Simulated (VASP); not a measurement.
# Cs2AgMoF6 in VASP: single point with PBE+U

Aim: the single point of Cs2AgMoF6 with PBE+U.

Program: VASP 6.6.1. These are calculated values, not measurements. Logs are shortened: lines on timing, memory, paths and dates and some standing lists are left out, and cuts for length are marked.

## Step 1: The cell of the first run

The typed cell holds 10 atoms: a = 6.500 Å, b = 6.500 Å, c = 6.500 Å, α = 60.00°, β = 60.00°, γ = 60.00°.

## Step 2: Single point, PBE+U, collinear spin

INCAR

```
PREC = Accurate ; ENCUT = 520
EDIFF = 1E-6 ; ISMEAR = 0
SIGMA = 0.05 ; LREAL = False
LASPH = True ; NELM = 150
ALGO = Normal ; ISIF = 2
LWAVE = False ; LCHARG = False
ISPIN = 2 ; MAGMOM = 0 0 0 1.95 0 0 0 0 0 0
LORBIT = 11 ; LMAXMIX = 4
LDAU = True ; LDAUTYPE = 2
LDAUL = -1 -1 2 -1 ; LDAUU = 0 0 4.38 0
LDAUJ = 0 0 0 0 ; LDAUPRINT = 1
GGA = PE ; NBANDS = 58
KPAR = 4
```

KPOINTS

```
regular mesh
0
Gamma
  4 4 4
```

POSCAR

```
Cs2AgMoF6
1.0
    0.0000000000      4.5963948480      4.5963948480
    4.5963948480      0.0000000000      4.5963948480
    4.5963948480      4.5963948480      0.0000000000
Cs Ag Mo F
2 1 1 6
Direct
    0.2499966155      0.2500030742      0.2500027213
    0.7500102616      0.7499972434      0.7499927606
    0.4999916630      0.5000061015      0.4999949340
    0.0000003637     -0.0000003019      0.0000002858
    0.2276500018      0.2278481739      0.7721414089
    0.2276875486      0.7723101556      0.7721907577
    0.7723511389      0.7721487650      0.2278594615
    0.2279309435      0.7722982771      0.2275675818
    0.7720648758      0.2276977943      0.7724405506
    0.7723165876      0.2276907173      0.2278095381
```

Potentials or basis: VASP PAW PBE potentials, release 64 (Cs_sv, Ag, Mo_sv, F).

Started as:

```
$ cat potpaw_PBE.64/Cs_sv/POTCAR potpaw_PBE.64/Ag/POTCAR potpaw_PBE.64/Mo_sv/POTCAR potpaw_PBE.64/F/POTCAR > POTCAR
$ mpirun -np 4 vasp_std > vasp.out
```

OUTCAR:

```text
PREC = Accurate
   ENCUT = 520
   EDIFF = 1E-6
   ISMEAR = 0
   LREAL = False
   LASPH = True
   NELM = 150
   ISIF = 2
   ISPIN = 2
   LORBIT = 11
   GGA = PE

 ion  position               nearest neighbor table
   1  0.250  0.250  0.250-
   2  0.750  0.750  0.750-
   3  0.500  0.500  0.500-   8 2.50   5 2.50   6 2.50  10 2.50   7 2.50   9 2.50
   4  0.000  1.000  0.000-   9 2.09   8 2.09   5 2.09   6 2.09   7 2.09  10 2.09
   5  0.228  0.228  0.772-   4 2.09   3 2.50
   6  0.228  0.772  0.772-   4 2.09   3 2.50
   7  0.772  0.772  0.228-   4 2.09   3 2.50
   8  0.228  0.772  0.228-   4 2.09   3 2.50
   9  0.772  0.228  0.772-   4 2.09   3 2.50
  10  0.772  0.228  0.228-   4 2.09   3 2.50

  LATTYP: Found a face centered cubic cell.
 ALAT       =     9.1927896960

  Lattice vectors:

 A1 = (   0.0000000000,   4.5963948480,   4.5963948480)
 A2 = (   4.5963948480,   0.0000000000,   4.5963948480)
 A3 = (   4.5963948480,   4.5963948480,   0.0000000000)

Analysis of symmetry for initial positions (statically):
=====================================================================
 Subroutine PRICEL returns:
 Original cell was already a primitive cell.

 Routine SETGRP: Setting up the symmetry group for a
 face centered cubic supercell.

 Subroutine GETGRP returns: Found  1 space group operations
 (whereof  1 operations were pure point group operations)
 out of a pool of 48 trial point group operations.

The static configuration has the point symmetry C_1 .

Analysis of symmetry for dynamics (positions and initial velocities):
=====================================================================
 Subroutine PRICEL returns:
 Original cell was already a primitive cell.

 Routine SETGRP: Setting up the symmetry group for a
 face centered cubic supercell.

 Subroutine GETGRP returns: Found  1 space group operations
 (whereof  1 operations were pure point group operations)
 out of a pool of 48 trial point group operations.

The dynamic configuration has the point symmetry C_1 .

Analysis of structural, dynamic, and magnetic symmetry:
=====================================================================
 Subroutine PRICEL returns:
 Original cell was already a primitive cell.

 Routine SETGRP: Setting up the symmetry group for a
 face centered cubic supercell.

 Subroutine GETGRP returns: Found  1 space group operations
 (whereof  1 operations were pure point group operations)
 out of a pool of 48 trial point group operations.

The overall configuration has the point symmetry C_1 .

 Subroutine INISYM returns: Found  1 space group operations
 (whereof  1 operations are pure point group operations),
 and found     1 'primitive' translations

----------------------------------------------------------------------------------------

                                     Primitive cell

  volume of cell :     194.2146

  direct lattice vectors                    reciprocal lattice vectors
     0.000000000  4.596394848  4.596394848    -0.108780907  0.108780907  0.108780907
     4.596394848  0.000000000  4.596394848     0.108780907 -0.108780907  0.108780907
     4.596394848  4.596394848  0.000000000     0.108780907  0.108780907 -0.108780907

  length of vectors
     6.500283932  6.500283932  6.500283932     0.188414058  0.188414058  0.188414058

  position of ions in fractional coordinates (direct lattice)
     0.249996616  0.250003074  0.250002721
     0.750010262  0.749997243  0.749992761
     0.499991663  0.500006101  0.499994934
     0.000000364  0.999999698  0.000000286
     0.227650002  0.227848174  0.772141409
     0.227687549  0.772310156  0.772190758
     0.772351139  0.772148765  0.227859462
     0.227930943  0.772298277  0.227567582
     0.772064876  0.227697794  0.772440551
     0.772316588  0.227690717  0.227809538

  ion indices of the primitive-cell ions
   primitive index   ion index
                 1           1
                 2           2
                 3           3
                 4           4
                 5           5
                 6           6
                 7           7
[... 74 lines left out ...]
   NELM   =    150;   NELMIN=  2; NELMDL= -5     # of ELM steps
   EDIFF  = 0.1E-05   stopping-criterion for ELM
   LREAL  =      F    real-space projection
   EDIFFG = 0.1E-04   stopping-criterion for IOM
   NSW    =      0    number of steps for IOM
   IBRION =     -1    ionic relax: 0-MD 1-quasi-New 2-CG
   NFREE  =      0    steps in history (QN), initial steepest desc. (CG)
   ISIF   =      2    stress and relaxation
   ISYM   =      2    0-nonsym 1-usesym 2-fastsym
   POTIM  = 0.5000    time-step for ionic-motion
   TEBEG  =    0.0;   TEEND  =   0.0 temperature during run
   PSTRESS=    0.0 pullay stress
   NELECT =      85.0000    total number of electrons
   NUPDOWN=      -1.0000    fix difference up-down
   EMIN   =  10.00;   EMAX   =-10.00  energy-range for DOS
   EFERMI =   0.00;   METHOD = LEGACY
   ISMEAR =     0;   SIGMA  =   0.05  broadening in eV -4-tet -1-fermi 0-gaus
   EFERMI_NEDOS =   21; number of points for ismear=-14 and -15
   IALGO  =     38    algorithm
   IMIX   =      4    mixing-type and parameters
     AMIX     =   0.40;   BMIX     =  1.00
     AMIX_MAG =   1.60;   BMIX_MAG =  1.00
  volume/ion in A,a.u.               =      19.42       131.06
  Fermi-wavevector in a.u.,A,eV,Ry     =   1.242950  2.348836 21.019992  1.544926
  Thomas-Fermi vector in A             =   2.377283
   LORBIT       =     11    0 simple, 1 ext, 2 COOP (PROOUT), +10 PAW based schemes
 LDA+U is selected, type is set to LDAUTYPE =  2
   angular momentum for each species LDAUL =    -1   -1    2   -1
   U (eV)           for each species LDAUU =   0.0  0.0  4.4  0.0
   J (eV)           for each species LDAUJ =   0.0  0.0  0.0  0.0
   GGA     = PE    functional components
   LHFCALC =     F    Hartree Fock is set to
   AEXX    =    0.0000 exact exchange contribution
   IVDW    =     0    specifies the selected vdW correction
   LEPSILON=     F    determine dielectric tensor
   LRPA    =     F    only Hartree local field effects (RPA)
 spin polarized calculation
 Gauss-broadening in eV      SIGMA  =   0.05
  energy-cutoff  :      520.00
  volume of cell :      194.21
 maximum number of plane-waves:      5238
   NGX = 25   NGY = 25   NGZ = 25

atom =   4  type =  3  l = 2

 onsite density matrix

spin component  1

  0.9179 -0.0000 -0.0000  0.0000 -0.0004
 -0.0000  0.9179  0.0006 -0.0000  0.0004
 -0.0000  0.0006  0.2110  0.0000  0.0000
  0.0000 -0.0000  0.0000  0.9179 -0.0000
 -0.0004  0.0004  0.0000 -0.0000  0.2109

spin component  2

  0.0482 -0.0000  0.0000  0.0000  0.0001
 -0.0000  0.0482 -0.0001 -0.0000 -0.0001
  0.0000 -0.0001  0.1736 -0.0000  0.0000
  0.0000 -0.0000 -0.0000  0.0482  0.0000
  0.0001 -0.0001  0.0000  0.0000  0.1736

 occupancies and eigenvectors

  o =  0.0482  v =  0.0000  0.0000  0.0000  0.0000  0.0000  0.5008 -0.1675 -0.0002 -0.8492 -0.0004      0.0000  0.0000  0.0000  0.0000  0.0000  0.0000  0.0000  0.0000  0.0000  0.0000
  o =  0.0482  v =  0.0000  0.0000  0.0000  0.0000  0.0000  0.5688  0.8032  0.0006  0.1771  0.0001      0.0000  0.0000  0.0000  0.0000  0.0000  0.0000  0.0000  0.0000  0.0000  0.0000
  o =  0.0482  v =  0.0000  0.0000  0.0000  0.0000  0.0000 -0.6524  0.5717  0.0005 -0.4975  0.0007      0.0000  0.0000  0.0000  0.0000  0.0000  0.0000  0.0000  0.0000  0.0000  0.0000
  o =  0.1736  v =  0.0000  0.0000  0.0000  0.0000  0.0000 -0.0002 -0.0005  0.9109 -0.0000 -0.4127      0.0000  0.0000  0.0000  0.0000  0.0000  0.0000  0.0000  0.0000  0.0000  0.0000
  o =  0.1736  v =  0.0000  0.0000  0.0000  0.0000  0.0000  0.0005 -0.0008  0.4127 -0.0000  0.9109      0.0000  0.0000  0.0000  0.0000  0.0000  0.0000  0.0000  0.0000  0.0000  0.0000
  o =  0.2109  v =  0.0005 -0.0003 -0.2538  0.0000  0.9673  0.0000  0.0000  0.0000  0.0000  0.0000      0.0000  0.0000  0.0000  0.0000  0.0000  0.0000  0.0000  0.0000  0.0000  0.0000
  o =  0.2110  v = -0.0002  0.0009 -0.9673  0.0000 -0.2538  0.0000  0.0000  0.0000  0.0000  0.0000      0.0000  0.0000  0.0000  0.0000  0.0000  0.0000  0.0000  0.0000  0.0000  0.0000
  o =  0.9179  v =  0.1745 -0.3324 -0.0003 -0.9268 -0.0003  0.0000  0.0000  0.0000  0.0000  0.0000      0.0000  0.0000  0.0000  0.0000  0.0000  0.0000  0.0000  0.0000  0.0000  0.0000
  o =  0.9179  v = -0.1604 -0.9383 -0.0007  0.3063 -0.0004  0.0000  0.0000  0.0000  0.0000  0.0000      0.0000  0.0000  0.0000  0.0000  0.0000  0.0000  0.0000  0.0000  0.0000  0.0000
  o =  0.9179  v =  0.9715 -0.0952 -0.0001  0.2171 -0.0006  0.0000  0.0000  0.0000  0.0000  0.0000      0.0000  0.0000  0.0000  0.0000  0.0000  0.0000  0.0000  0.0000  0.0000  0.0000

 number of electron      84.9999990 magnetization       3.0000230

 Free energy of the ion-electron system (eV)
  ---------------------------------------------------
  ext. energy  EPLUGINS =         0.00000000
  ---------------------------------------------------
  free energy    TOTEN  =       -46.58132595 eV

  energy without entropy =      -46.58132595  energy(sigma->0) =      -46.58132595

 E-fermi :   1.4061     XC(G=0):  -9.1085

 val. band max:        1.1683712782   @ k =   0.0000   0.0000   0.0000
 cond. band min:       3.9223586202   @ k =   0.0000   0.0000   0.0000
 fundamental gap:      2.7539873419
 Fermi energy:         1.4061482784

 spin component 1

 k-point     1 :       0.0000    0.0000    0.0000
  band No.  band energies     occupation
      1     -59.7866      1.00000
      2     -33.9856      1.00000
      3     -33.9856      1.00000
      4     -33.9854      1.00000
      5     -20.9593      1.00000
      6     -20.7047      1.00000
[... 2729 lines left out ...]
     53       8.9224      0.00000
     54       9.2986      0.00000

 [... further k-points ...]

 [bands above 54 left out]

------------------------ aborting loop because EDIFF is reached ----------------------------------------

  FORCE on cell =-STRESS in cart. coord.  units (eV):
  Direction    XX          YY          ZZ          XY          YZ          ZX
  --------------------------------------------------------------------------------------
  -------------------------------------------------------------------------------------
  Total        0.5702513      0.5708113      0.5702700      0.0002842     -0.0001766      0.0001849
  in kB        4.7042986      4.7089182      4.7044527      0.0023449     -0.0014569      0.0015255
  external PRESSURE =       4.7058898 kB  Pullay stress =       0.0000000 kB

 VOLUME and BASIS-vectors are now :
 -----------------------------------------------------------------------------
  energy-cutoff  :      520.00
  volume of cell :      194.21
      direct lattice vectors                 reciprocal lattice vectors
     0.000000000  4.596394848  4.596394848    -0.108780907  0.108780907  0.108780907
     4.596394848  0.000000000  4.596394848     0.108780907 -0.108780907  0.108780907
     4.596394848  4.596394848  0.000000000     0.108780907  0.108780907 -0.108780907

 POSITION                                       TOTAL-FORCE (eV/Angst)
 -----------------------------------------------------------------------------------
      2.29822      2.29819      2.29820        -0.000052     -0.000001      0.000008
      6.89455      6.89461      6.89463         0.000080     -0.000031     -0.000056
      4.59640      4.59633      4.59638        -0.000015      0.000157      0.000031
      4.59639      0.00000      4.59640         0.000059      0.000016     -0.000103
      4.59635      4.59544      2.09365         0.000019     -0.000004      0.167853
      7.09914      4.59584      4.59638        -0.167836      0.000016     -0.000020
      4.59643      4.59736      7.09913        -0.000006      0.000012     -0.167767
      4.59578      2.09365      4.59745         0.000089      0.167881     -0.000189
      4.59703      7.09916      4.59530        -0.000122     -0.168020      0.000252
      2.09366      4.59697      4.59643         0.167785     -0.000025     -0.000009
 -----------------------------------------------------------------------------------
    total drift:                                0.000000      0.000002     -0.000000

  FREE ENERGIE OF THE ION-ELECTRON SYSTEM (eV)
  ---------------------------------------------------
  free  energy   TOTEN  =       -46.5813259463 eV

  energy  without entropy=      -46.5813259463  energy(sigma->0) =      -46.58132595

 total charge

# of ion       s       p       d       tot
------------------------------------------
    1        1.833   4.720   0.022   6.575
    2        1.833   4.720   0.022   6.575
    3        0.108   0.085   9.437   9.631
    4        2.204   6.137   3.628  11.969
    5        1.734   4.346   0.000   6.081
    6        1.734   4.346   0.000   6.081
    7        1.734   4.346   0.000   6.081
    8        1.734   4.346   0.000   6.081
    9        1.734   4.346   0.000   6.081
   10        1.734   4.346   0.000   6.081
--------------------------------------------------
tot         16.382  41.741  13.108  71.232

 magnetization (x)

# of ion       s       p       d       tot
------------------------------------------
    1       -0.000  -0.000   0.000  -0.000
    2       -0.000  -0.000   0.000  -0.000
    3       -0.001  -0.001  -0.002  -0.004
    4        0.020   0.020   2.668   2.708
    5        0.000   0.022   0.000   0.022
    6        0.000   0.022   0.000   0.022
    7        0.000   0.022   0.000   0.022
    8        0.000   0.022   0.000   0.022
    9        0.000   0.022   0.000   0.022
   10        0.000   0.022   0.000   0.022
--------------------------------------------------
tot          0.019   0.151   2.666   2.836
```

Wall time 3.6 min (4 MPI ranks of AMD EPYC 7R13 (Zen 3), shared host); peak memory 0.8 GiB.

Results:

| Property | Result |
| --- | --- |
| Free energy | -46.5813 eV |
| Pressure | 0.5 GPa |
| Largest force | 0.168 eV/Å |
| Band gap on the k mesh | 2.75 eV |
| Net moment | 3.00 μB per cell |
| Site moments | Cs -0.00; Ag -0.00; Mo +2.71; F +0.02 μB |
| Valence electrons inside the program's atomic spheres | Cs 6.58; Ag 9.63; Mo 11.97; F 6.08 |

Forces in eV/Å, atoms in the order of the input:
```
Cs   0.000  0.000  0.000
Cs   0.000  0.000  0.000
Ag   0.000  0.000  0.000
Mo   0.000  0.000  0.000
F    0.000  0.000  0.168
F   -0.168  0.000  0.000
F    0.000  0.000 -0.168
F    0.000  0.168  0.000
F    0.000 -0.168  0.000
F    0.168  0.000  0.000
```

Eigenvalues of the final occupation matrices:
```
    site  spin  trace               eigenvalues
site 4 d     1   3.18  0.21 0.21 0.92 0.92 0.92
site 4 d     2   0.49  0.05 0.05 0.05 0.17 0.17
```

Caveat: spin-orbit coupling is left out, which moves the levels of the heavy elements. A k mesh can miss the band edges.
